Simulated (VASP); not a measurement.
# Ta6N5 (a cell with a defect) in VASP: relaxation of the atoms with PBEsol

Aim: the relaxation of the atoms of Ta6N5 (a cell with a defect) with PBEsol.

Program: VASP 6.6.1. These are calculated values, not measurements. Logs are shortened: lines on timing, memory, paths and dates and some standing lists are left out, and cuts for length are marked.

**1. The cell of the first run**

The cell holds a defect, 11 atoms: a = 5.178 Å, b = 5.178 Å, c = 5.792 Å, α = 90.00°, β = 90.00°, γ = 120.00°.

**2. Relaxation of the atoms, PBEsol**

The input, INCAR:

```
PREC = Accurate ; ENCUT = 520
EDIFF = 1E-6 ; ISMEAR = 1
SIGMA = 0.1 ; LREAL = False
LASPH = True ; NELM = 60
ALGO = Normal ; ISIF = 2
LWAVE = False ; LCHARG = False
GGA = PS ; IBRION = 2
NSW = 90 ; EDIFFG = -0.02
KPAR = 2
```

The input, KPOINTS:

```
Automatic mesh
0
Gamma
  4 4 3
```

The input, POSCAR:

```
Ta6N5
1.0
    5.1783381800     -0.0000000300      0.0000000000
   -2.5891690600      4.4845724300      0.0000000000
    0.0000000000      0.0000000000      5.7917586600
Ta N
6 5
Direct
    0.0002315600      0.0002325700     -0.0000023600
    0.3333333300      0.6666666700      0.2500000000
    0.6666666700      0.3333333300      0.2500000000
    0.0000000000      0.0000000000      0.5000000000
    0.3333333300      0.6666666700      0.7500000000
    0.6666666700      0.3333333300      0.7500000000
    0.3939396900      0.0003656900      0.0000007600
    0.6054620900      0.6054615000     -0.0000003500
    0.0003666600      0.3939402400      0.0000019500
    0.6076080000     -0.3923920000      0.5000000000
    0.0000000000      0.3934141400      0.5000000000
```

Potentials or basis: VASP PAW PBE potentials, release 64 (Ta_pv, N).

Started as:

```console
$ cat potpaw_PBE.64/Ta_pv/POTCAR potpaw_PBE.64/N/POTCAR > POTCAR
$ mpirun -np 2 vasp_std > vasp.out
```

OUTCAR:

```text
PREC = Accurate
   ENCUT = 520
   EDIFF = 1E-6
   ISMEAR = 1
   LREAL = False
   LASPH = True
   NELM = 60
   ISIF = 2
   GGA = PS
   IBRION = 2
   NSW = 90
   EDIFFG = -0.02

 ion  position               nearest neighbor table
   1  0.000  0.000  1.000-   9 2.04   7 2.04   8 2.04   4 2.90   4 2.90   5 3.32   6 3.32   2 3.32
                             3 3.32   6 3.32   5 3.32   3 3.32   2 3.32   5 3.32   6 3.32   2 3.32
   2  0.333  0.667  0.250-   9 2.15   8 2.15  11 2.15   7 2.15  10 2.15   5 2.90   5 2.90   3 2.99
                             3 2.99   3 2.99   1 3.32   4 3.32   4 3.32   4 3.32   1 3.32   1 3.32
   3  0.667  0.333  0.250-   7 2.15   8 2.15  11 2.15   9 2.15  10 2.15   6 2.90   6 2.90   2 2.99
                             2 2.99   2 2.99   1 3.32   4 3.32   4 3.32   4 3.32   1 3.32   1 3.32
   4  0.000  0.000  0.500-  10 2.03  11 2.04   1 2.90   1 2.90   6 3.32   2 3.32   3 3.32   5 3.32
                             2 3.32   5 3.32   3 3.32   6 3.32   3 3.32   6 3.32   2 3.32   5 3.32
   5  0.333  0.667  0.750-   9 2.15   8 2.15  11 2.15   7 2.15  10 2.15   2 2.90   2 2.90   6 2.99
                             6 2.99   6 2.99   1 3.32   1 3.32   4 3.32   4 3.32   4 3.32   1 3.32
   6  0.667  0.333  0.750-   7 2.15   8 2.15  11 2.15   9 2.15  10 2.15   3 2.90   3 2.90   5 2.99
                             5 2.99   5 2.99   1 3.32   1 3.32   4 3.32   4 3.32   4 3.32   1 3.32
   7  0.394  0.000  0.000-   1 2.04   3 2.15   6 2.15   2 2.15   5 2.15
   8  0.605  0.605  1.000-   1 2.04   6 2.15   3 2.15   5 2.15   2 2.15
   9  0.000  0.394  0.000-   1 2.04   2 2.15   5 2.15   3 2.15   6 2.15
  10  0.608  0.608  0.500-   4 2.03   3 2.15   6 2.15   5 2.15   2 2.15
  11  0.000  0.393  0.500-   4 2.04   3 2.15   6 2.15   5 2.15   2 2.15

  LATTYP: Found a hexagonal cell.
 ALAT       =     5.1783381800
 C/A-ratio  =     1.1184589455

  Lattice vectors:

 A1 = (   5.1783381800,  -0.0000000300,   0.0000000000)
 A2 = (  -2.5891690600,   4.4845724300,   0.0000000000)
 A3 = (   0.0000000000,   0.0000000000,   5.7917586600)

Analysis of symmetry for initial positions (statically):
=====================================================================
 Subroutine PRICEL returns:
 Original cell was already a primitive cell.

 Routine SETGRP: Setting up the symmetry group for a
 hexagonal supercell.

 Subroutine GETGRP returns: Found  2 space group operations
 (whereof  2 operations were pure point group operations)
 out of a pool of 24 trial point group operations.

The static configuration has the point symmetry C_1h.

Analysis of symmetry for dynamics (positions and initial velocities):
=====================================================================
 Subroutine PRICEL returns:
 Original cell was already a primitive cell.

 Routine SETGRP: Setting up the symmetry group for a
 hexagonal supercell.

 Subroutine GETGRP returns: Found  2 space group operations
 (whereof  2 operations were pure point group operations)
 out of a pool of 24 trial point group operations.

The dynamic configuration has the point symmetry C_1h.

 Subroutine INISYM returns: Found  2 space group operations
 (whereof  2 operations are pure point group operations),
 and found     1 'primitive' translations

----------------------------------------------------------------------------------------

                                     Primitive cell

  volume of cell :     134.4999

  direct lattice vectors                    reciprocal lattice vectors
     5.178338180 -0.000000030  0.000000000     0.193112147  0.111493348  0.000000000
    -2.589169060  4.484572430  0.000000000     0.000000001  0.222986699  0.000000000
     0.000000000  0.000000000  5.791758660     0.000000000  0.000000000  0.172659128

  length of vectors
     5.178338180  5.178338179  5.791758660     0.222986699  0.222986699  0.172659128

  position of ions in fractional coordinates (direct lattice)
     0.000231560  0.000232570  0.999997640
     0.333333330  0.666666670  0.250000000
     0.666666670  0.333333330  0.250000000
     0.000000000  0.000000000  0.500000000
     0.333333330  0.666666670  0.750000000
     0.666666670  0.333333330  0.750000000
     0.393939690  0.000365690  0.000000760
     0.605462090  0.605461500  0.999999650
     0.000366660  0.393940240  0.000001950
     0.607608000  0.607608000  0.500000000
     0.000000000  0.393414140  0.500000000

  ion indices of the primitive-cell ions
   primitive index   ion index
                 1           1
                 2           2
                 3           3
                 4           4
                 5           5
                 6           6
                 7           7
                 8           8
                 9           9
                10          10
                11          11

----------------------------------------------------------------------------------------

 KPOINTS: Automatic mesh

Automatic generation of k-mesh.
 Grid dimensions read from file:
 generate k-points for:    4    4    3

 Generating k-lattice:

  Cartesian coordinates                     Fractional coordinates (reciprocal lattice)
     0.048278037  0.027873337  0.000000000     0.250000000  0.000000000  0.000000000
     0.000000000  0.055746675  0.000000000     0.000000000  0.250000000  0.000000000
     0.000000000  0.000000000  0.057553043     0.000000000  0.000000000  0.333333333

  Length of vectors
     0.055746675  0.055746675  0.057553043

  Shift w.r.t. Gamma in fractional coordinates (k-lattice)
     0.000000000  0.000000000  0.000000000

 Subroutine IBZKPT returns following result:
 ===========================================

 Found     20 irreducible k-points:

 Following reciprocal coordinates:
            Coordinates               Weight
  0.000000  0.000000  0.000000      1.000000
  0.250000  0.000000  0.000000      2.000000
 -0.000000  0.250000  0.000000      2.000000
 -0.250000  0.250000  0.000000      2.000000
  0.500000  0.000000  0.000000      1.000000
 -0.000000  0.500000  0.000000      1.000000
[... 12 lines left out ...]
 -0.250000  0.500000  0.333333      4.000000
  0.500000  0.250000  0.333333      4.000000
   k-points           NKPTS =     20   k-points in BZ     NKDIM =     20   number of bands    NBANDS=     54
   number of dos      NEDOS =    301   number of ions     NIONS =     11
   total plane-waves  NPLWV =  76800
   dimension x,y,z NGX =    40 NGY =   40 NGZ =   48
   dimension x,y,z NGXF=    80 NGYF=   80 NGZF=   96
   ions per type =               6   5
   NGX,Y,Z   is equivalent  to a cutoff of  12.84, 12.84, 13.78 a.u.
   NGXF,Y,Z  is equivalent  to a cutoff of  25.68, 25.68, 27.56 a.u.
 SYSTEM =  unknown system
   PREC   = accura    normal or accurate (medium, high low for compatibility)
   ISTART =      0    job   : 0-new  1-cont  2-samecut
   ICHARG =      2    charge: 1-file 2-atom 10-const
   ISPIN  =      1    spin polarized calculation?
   LNONCOLLINEAR =      F non collinear calculations
   LSORBIT =      F    spin-orbit coupling
   LASPH  =      T    aspherical Exc in radial PAW
   ENCUT  =  520.0 eV  38.22 Ry    6.18 a.u.   9.63  9.63 10.77*2*pi/ulx,y,z
   NELM   =     60;   NELMIN=  2; NELMDL= -5     # of ELM steps
   EDIFF  = 0.1E-05   stopping-criterion for ELM
   LREAL  =      F    real-space projection
   EDIFFG = -.2E-01   stopping-criterion for IOM
   NSW    =     90    number of steps for IOM
   IBRION =      2    ionic relax: 0-MD 1-quasi-New 2-CG
   NFREE  =      1    steps in history (QN), initial steepest desc. (CG)
   ISIF   =      2    stress and relaxation
   ISYM   =      2    0-nonsym 1-usesym 2-fastsym
   POTIM  = 0.5000    time-step for ionic-motion
   TEBEG  =    0.0;   TEEND  =   0.0 temperature during run
   PSTRESS=    0.0 pullay stress
   NELECT =      91.0000    total number of electrons
   NUPDOWN=      -1.0000    fix difference up-down
   EMIN   =  10.00;   EMAX   =-10.00  energy-range for DOS
   EFERMI =   0.00;   METHOD = LEGACY
   ISMEAR =     1;   SIGMA  =   0.10  broadening in eV -4-tet -1-fermi 0-gaus
   EFERMI_NEDOS =   21; number of points for ismear=-14 and -15
   IALGO  =     38    algorithm
   IMIX   =      4    mixing-type and parameters
     AMIX     =   0.40;   BMIX     =  1.00
     AMIX_MAG =   1.60;   BMIX_MAG =  1.00
  volume/ion in A,a.u.               =      12.23        82.51
  Fermi-wavevector in a.u.,A,eV,Ry     =   1.437192  2.715898 28.103100  2.065520
  Thomas-Fermi vector in A             =   2.556296
   LORBIT       =      0    0 simple, 1 ext, 2 COOP (PROOUT), +10 PAW based schemes
   GGA     = PS    functional components
   LHFCALC =     F    Hartree Fock is set to
   AEXX    =    0.0000 exact exchange contribution
   IVDW    =     0    specifies the selected vdW correction
   LEPSILON=     F    determine dielectric tensor
   LRPA    =     F    only Hartree local field effects (RPA)
 conjugate gradient relaxation of ions
 non-spin polarized calculation
 Methfessel and Paxton  Order N= 1 SIGMA  =   0.10
  energy-cutoff  :      520.00
  volume of cell :      134.50
 maximum number of plane-waves:      3657
 NGX is ok and might be reduce to    40

--------------------------------------- Ionic step        1  -------------------------------------------

 number of electron      91.0000000 magnetization

 Free energy of the ion-electron system (eV)
  ---------------------------------------------------
  ext. energy  EPLUGINS =         0.00000000
  ---------------------------------------------------
  free energy    TOTEN  =      -130.62885222 eV

  energy without entropy =     -130.62786488  energy(sigma->0) =     -130.62852311

------------------------ aborting loop because EDIFF is reached ----------------------------------------

  FORCE on cell =-STRESS in cart. coord.  units (eV):
  Direction    XX          YY          ZZ          XY          YZ          ZX
  --------------------------------------------------------------------------------------
  -------------------------------------------------------------------------------------
  Total       -6.7659689     -5.8904928      2.2877698     -0.0035313      0.0000000      0.0000000
  in kB      -80.5969618    -70.1681952     27.2521640     -0.0420650      0.0000000      0.0000000
  external PRESSURE =     -41.1709977 kB  Pullay stress =       0.0000000 kB
[... 300 lines left out ...]
  energy  without entropy=     -130.6643542059  energy(sigma->0) =     -130.66359741

--------------------------------------- Ionic step        8  -------------------------------------------

 number of electron      90.9999998 magnetization

 Free energy of the ion-electron system (eV)
  ---------------------------------------------------
  ext. energy  EPLUGINS =         0.00000000
  ---------------------------------------------------
  free energy    TOTEN  =      -130.66329724 eV

  energy without entropy =     -130.66432072  energy(sigma->0) =     -130.66363840

 E-fermi :   7.4244     XC(G=0): -12.9626

 val. band max:        7.3815255859   @ k =   0.2500   0.2500   0.3333
 cond. band min:       7.4963737330   @ k =   0.5000   0.0000   0.3333
 fundamental gap:      0.1148481471
 Fermi energy:         7.4243767737

 k-point     1 :       0.0000    0.0000    0.0000
  band No.  band energies     occupation
      1     -28.5800      2.00000
      2     -28.3804      2.00000
      3     -28.2968      2.00000
      4     -28.1648      2.00000
      5     -28.1366      2.00000
      6     -28.0501      2.00000
[... 1167 lines left out ...]
  FREE ENERGIE OF THE ION-ELECTRON SYSTEM (eV)
  ---------------------------------------------------
  free  energy   TOTEN  =      -130.6632972409 eV

  energy  without entropy=     -130.6643207197  energy(sigma->0) =     -130.66363840

 reached required accuracy - stopping structural energy minimisation
```

Wall time 5.4 min (2 MPI ranks of Intel Xeon Platinum 8488C (Sapphire Rapids), shared host); peak memory 0.32 GiB.

What came out:

| Property | Result |
| --- | --- |
| Free energy | -130.6633 eV |
| Energy gained by relaxing | 3.1 meV/atom |
| Ionic steps | 8 |
| Pressure after relaxing | -4.7 GPa |
| Largest force after relaxing | 0.016 eV/Å |
| Band gap on the k mesh | zero (an odd number of electrons rules out a gap without spin polarisation) |

Forces on the atoms (eV/Å):
```
Ta  -0.006 -0.007  0.000
Ta  -0.003 -0.001  0.002
Ta  -0.004  0.001  0.004
Ta  -0.007 -0.002  0.000
Ta  -0.003 -0.001 -0.002
Ta  -0.004  0.001 -0.004
N    0.001  0.001  0.000
N    0.005 -0.001  0.000
N    0.003  0.008  0.000
N    0.011 -0.012  0.000
N    0.008  0.013  0.000
```

Stress tensor (GPa, compression positive):
```
-8.63 -0.01  0.00
-0.01 -8.21  0.00
 0.00  0.00  2.87
```

The path:
```csv
step,energy change (eV),largest force (eV/Å),pressure (GPa)
1,0.0000,0.6880,-4.12
2,-0.0306,0.2537,-4.80
3,-0.0306,0.2506,-4.79
4,-0.0334,0.1031,-4.75
5,-0.0334,0.1005,-4.75
6,-0.0344,0.0293,-4.69
7,-0.0344,0.0245,-4.68
8,-0.0344,0.0159,-4.66
```

Final structure:
```cif
data_structure
_symmetry_space_group_name_H-M 'P 1'
_symmetry_Int_Tables_number 1
_cell_length_a 5.1783
_cell_length_b 5.1783
_cell_length_c 5.7918
_cell_angle_alpha 90.000
_cell_angle_beta 90.000
_cell_angle_gamma 120.000
_cell_volume 134.50
loop_
_atom_site_label
_atom_site_type_symbol
_atom_site_fract_x
_atom_site_fract_y
_atom_site_fract_z
_atom_site_occupancy
Ta1 Ta 0.00339 0.00013 0.00000 1
Ta2 Ta 0.33317 0.66820 0.24988 1
Ta3 Ta 0.66507 0.33199 0.24988 1
Ta4 Ta 0.00170 0.00011 0.50000 1
Ta5 Ta 0.33317 0.66820 0.75012 1
Ta6 Ta 0.66507 0.33199 0.75012 1
N1 N 0.39806 0.00008 0.00000 1
N2 N 0.60951 0.60659 0.00000 1
N3 N 0.00300 0.39356 0.00000 1
N4 N 0.59900 0.60262 0.50000 1
N5 N 0.99649 0.39756 0.50000 1
```

Caveat: the k points lie up to 0.36 Å⁻¹ apart, too coarse for converged energies and pressures of a metal; the PAW data sets were made with another functional, which shifts forces and pressure a little; spin-orbit coupling is left out, which moves the levels of the heavy elements; an odd number of electrons without spin polarisation forces a metal; a magnetic or distorted state may lie lower.

The gap in the log of VASP goes by the Fermi energy; the results here count the filled bands.